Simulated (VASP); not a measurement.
Set up this calculation in VASP 6.6.1, as the native input.

```yaml
Task: single point
Functional: PBE
Potentials_or_basis: VASP PAW PBE potentials, release 64 (Ni, C)
Cutoff: 600 eV
k_mesh: 1 × 1 × 1
Occupations: fermi-dirac, width 0.1 eV
Spin: collinear spin, antiferromagnetic start
Starting_moments: "[1.0, -1.0, -1.0, 1.0, 0.0, 0.0, 0.0, 0.0] μB"
Dipole_correction: no
Further_INCAR_settings: ALGO = Normal; EDIFF = 1e-06; NBANDS = 42
```

The structure of NiC lies in POSCAR:

```
NiC
1.0
    4.7111781970      0.0000000000      0.0000000000
    0.0000000000      4.7111781970      0.0000000000
    0.0000000000      0.0000000000      2.3555890980
Ni C
4 4
Direct
    0.0041960780     -0.0085882350      0.0172156860
   -0.0037254900      0.4968235290      0.0223137250
    0.4903137250     -0.0070980390      0.0170588240
    0.5069411760      0.5096078430      0.0263137250
    0.2468235290      0.2563921570      0.5105490200
    0.2600000000      0.7593725490      0.5264705880
    0.7589803920      0.2423529410      0.5108627450
    0.7417254900      0.7507450980      0.5294509800
```

The input as run:

INCAR

```
SYSTEM = NiC
PREC     = Accurate       ! precision mode
ENCUT    = 600            ! plane-wave cutoff, eV
EDIFF    = 1E-6           ! SCF threshold, eV
ISMEAR   = -1             ! smearing method
SIGMA    = 0.1            ! smearing width, eV
LREAL    = .False.        ! projectors in reciprocal space
LASPH    = .True.         ! aspherical terms in the spheres
NELM     = 200            ! most SCF steps
ALGO     = Normal         ! electronic algorithm
ISIF     = 2              ! what is computed and relaxed
LWAVE    = .False.        ! write WAVECAR
LCHARG   = .False.        ! write CHGCAR
ISPIN    = 2              ! spin polarisation
MAGMOM   = 1 -1 -1 1 0 0 0 0 ! initial moments
LORBIT   = 11             ! projections on sites
LMAXMIX  = 4              ! l up to which the mixer works
GGA      = PE             ! functional
NBANDS   = 42             ! bands
GGA_COMPAT= .False.
```

KPOINTS

```
Automatic mesh
0
Gamma
  1 1 1
  0 0 0
```

Potentials or basis: VASP PAW PBE potentials, release 64 (Ni, C).

Run with:

```bash
$ cat potpaw_PBE.64/Ni/POTCAR potpaw_PBE.64/C/POTCAR > POTCAR
$ mpirun -np 1 vasp_gam > vasp.out
```

It gave:

- Pressure: 85.3 GPa
- Largest force: 4.117 eV/Å
- Net moment: 0.00 μB per cell
- Valence electrons inside the program's atomic spheres: Ni 10.29, 10.25, 10.32, 10.27; C 2.30, 2.31, 2.29 (each value once)

Caveat: the k points lie up to 2.67 Å⁻¹ apart, too coarse for converged energies, forces and pressures; the moments typed at the start vanished in this run; forces of over 1 eV/Å act on the atoms, so gaps and moduli don't describe the material at rest.

It took 72 s on 1 thread of Intel Xeon 8481C (shared host), peak memory 0.2 GiB.
